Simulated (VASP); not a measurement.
Write the native input for VASP 6.6.1 that does the following.

| Quantity | Value |
| --- | --- |
| Task | single point |
| Functional | PBE |
| Potentials or basis | VASP PAW PBE potentials, release 64 (Sn_d) |
| Cutoff | 520 eV |
| k mesh | 14 × 14 × 14, shifted |
| Occupations | fermi-dirac, width 0.03 eV |
| Spin | no spin polarisation |
| Dipole correction | no |
| Further INCAR settings | ALGO = Normal; EDIFF = 1e-07; NBANDS = 13 |

The structure of Sn lies in POSCAR:

```
Sn
1.0
    3.0666787117      0.0000000000      0.0000000000
    0.0000000000      3.0666787117      0.0000000000
    0.0000000000      0.0000000000      3.0666787117
Sn
1
Direct
    0.0000000000      0.0000000000      0.0000000000
```

One way to write it, as run:

INCAR

```
PREC = Accurate ; ENCUT = 520
EDIFF = 1E-7 ; ISMEAR = -1
SIGMA = 0.03 ; LREAL = False
LASPH = True ; NELM = 100
ALGO = Normal ; ISIF = 2
LWAVE = False ; LCHARG = False
GGA = PE ; NBANDS = 13
```

KPOINTS

```
Automatic mesh
0
Gamma
  14 14 14
  0.5 0.5 0.5
```

Potentials or basis: VASP PAW PBE potentials, release 64 (Sn_d).

Launch:

```bash
$ cat potpaw_PBE.64/Sn_d/POTCAR > POTCAR
$ mpirun -np 1 vasp_std > vasp.out
```

It gave:

The pressure is 1.0 GPa and the band gap on the k mesh is zero (band 7 reaches 12.18 eV, above the bottom of band 8 at 5.23 eV).

Caveat: spin-orbit coupling is left out, which moves the levels of the heavy elements.

Run time: 8.5 s on 1 thread of Intel(R) Xeon(R) 6975P-C (Granite Rapids), with other jobs on the host, peak memory 0.15 GiB.
